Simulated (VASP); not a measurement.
**Yb: single point with BLYP**

Yb:

```xyz
3
Lattice="5.9980 0.0000 0.0000 -2.9990 5.1944 0.0000 0.0000 0.0000 3.5779" Properties=species:S:1:pos:R:3 pbc="T T T"
Yb   -2.9990    5.1944    0.0000
Yb    0.0000    3.4629    1.7890
Yb    2.9990    1.7315    1.7890
```

This isn't the form of Yb at room conditions, which is fcc.

```
Program             : VASP 6.6.1
Task                : single point
Functional          : BLYP
Potentials or basis : VASP PAW PBE potentials, release 64 (Yb)
Cutoff              : 520 eV
k mesh              : 7 × 7 × 10
Occupations         : fermi-dirac, width 0.1 eV
Spin                : no spin polarisation
```

The pressure is -0.9 GPa and the band gap on the k mesh is zero (bands 36 and 37 overlap by 0.45 eV).

Levels at points of the mesh, in eV from the Fermi level:
| k point | band 34 | band 35 | band 36 | band 37 | band 38 | band 39 |
| --- | --- | --- | --- | --- | --- | --- |
| (0.00, 0.00, 0.00) | -0.47 | -0.39 | 0.26 | 0.26 | 0.29 | 0.29 |
| (0.00, 0.00, 0.50) | -0.50 | -0.48 | -0.19 | -0.19 | 0.02 | 0.02 |

It took 30 min on 1 thread of Intel Xeon 8481C, with other jobs on the host, peak memory 0.38 GiB.

Caveat: the PAW data sets were made with another functional, which shifts forces and pressure a little; spin-orbit coupling is left out, which moves the levels of the heavy elements. Spin polarisation is off, so any magnetic state and its effect on volume and gap are missing.
